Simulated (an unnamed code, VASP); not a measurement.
## YIn5Te: VASP beside the unnamed code

```xyz
7
Lattice="4.4709 0.0000 0.0000 0.0000 4.4709 0.0000 0.0000 0.0000 10.0011" Properties=species:S:1:pos:R:3 pbc="T T T"
Y     0.0000    0.0000    0.0000
In    0.0000    2.2354    2.5737
In    0.0000    2.2354    7.4274
In    2.2354    0.0000    2.5737
In    2.2354    0.0000    7.4274
In    2.2354    2.2354    0.0000
Te    0.0000    0.0000    5.0005
```

Change from the starting cell: species swapped into the TiGa5Co type (P4/mmm, No. 123).

Alike in both runs: functional PBE; k mesh 8 × 8 × 4; occupations gaussian, width 0.1 eV; no spin polarisation.

The unnamed code relaxed the structure, and its values are those at the end. VASP's run is a single point on that final structure, the one shown.

```csv
,VASP,unnamed code
version,VASP 6.6.1,unnamed code
potentials or method,"VASP PAW PBE potentials, release 64 (Y_sv, In_d, Te)","scalar-relativistic, plane waves, PAW"
plane-wave cutoff (eV),520,420
valence electrons in the cell,82,92
```

```tsv
	VASP	unnamed code	unnamed code less VASP
gap on the k mesh at the Fermi level (eV)	none	none	-
pressure (GPa)	0.0	0.0	+0.03
```

A gap of «none» marks a metal or a gap that the smearing closes. VASP's potentials hold 82 valence electrons a cell and the unnamed code's 92, so a difference there can come from the potentials and not from the codes.

Neither program's run includes spin-orbit coupling.

Cost of the runs:

- unnamed code: 5.1 min of wall time on 1 thread of an Intel Xeon at 2.5 GHz (Skylake/Cascade Lake), started by `dft run input.yaml --threads 1 --pin off --max-ram 2560MiB --backend cpu --events-out ev --progress --plain --runs-dir out`.

Each time is that of a single run on a shared host, so it is rough. The unnamed code's time covers its whole relaxation, of 5 steps. The unnamed code was a development build.
